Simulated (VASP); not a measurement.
Here is a VASP 6.6.1 calculation.

File INCAR:

```
PREC     = Accurate       # precision mode
ENCUT    = 520            # plane-wave cutoff, eV
EDIFF    = 1E-7           # SCF threshold, eV
ISMEAR   = -1             # smearing method
SIGMA    = 0.05           # smearing width, eV
LREAL    = F              # projectors in reciprocal space
LASPH    = T              # aspherical terms in the spheres
NELM     = 80             # most SCF steps
ALGO     = Normal         # electronic algorithm
ISIF     = 2              # what is computed and relaxed
LWAVE    = F              # write WAVECAR
LCHARG   = T              # write CHGCAR
GGA      = PS             # functional
LELF     = T              # ELF
LVHAR    = T            
NBANDS   = 30             # bands
```

Contents of KPOINTS:

```
Automatic mesh
0
Gamma
  5 5 5
```

The input POSCAR:

```
N
1.0
    5.7760730157      0.0000000000      0.0000000000
    0.0000000000      5.7760730157      0.0000000000
    0.0000000000      0.0000000000      5.7760730157
N
8
Direct
    0.0458611400      0.4541388600      0.5458611400
    0.4541388600      0.5458611400      0.0458611400
    0.5458611400      0.0458611400      0.4541388600
    0.9541388600      0.9541388600      0.9541388600
    0.9360985600      0.5639014400      0.4360985600
    0.5639014400      0.4360985600      0.9360985600
    0.4360985600      0.9360985600      0.5639014400
    0.0639014400      0.0639014400      0.0639014400
```

Potentials or basis: VASP PAW PBE potentials, release 64 (N).

Run with:

```console
$ cat potpaw_PBE.64/N/POTCAR > POTCAR
$ mpirun -np 1 vasp_std > vasp.out
```

Task: Estimate the band gap on the k mesh.

Result: 7.45 eV (least direct gap 7.47 eV).

Task: Predict the largest force.

Result: 2.122 eV/Å.

Task: Predict the pressure.

Result: 2.6 GPa.

Forces on the atoms (eV/Å):
```
N    1.225 -1.225  1.225
N   -1.225  1.225  1.225
N    1.225  1.225 -1.225
N   -1.225 -1.225 -1.225
N   -1.218  1.218 -1.218
N    1.218 -1.218 -1.218
N   -1.218 -1.218  1.218
N    1.218  1.218  1.218
```

Caveat: the standard files for N, O and F lose accuracy on very short bonds; this functional lacks dispersion, which holds the molecules together, so the pressure and a relaxed volume are unreliable; the PAW data sets were made with another functional, which shifts forces and pressure a little; an odd mesh through Γ misses points on the zone boundary, where band edges can lie.

Run time: the PBEsol single point behind this (8 atoms in its input) took 50 s of wall time on one MPI rank of AMD EPYC 9R45 (Zen 5). The host was shared, so the time is rough.
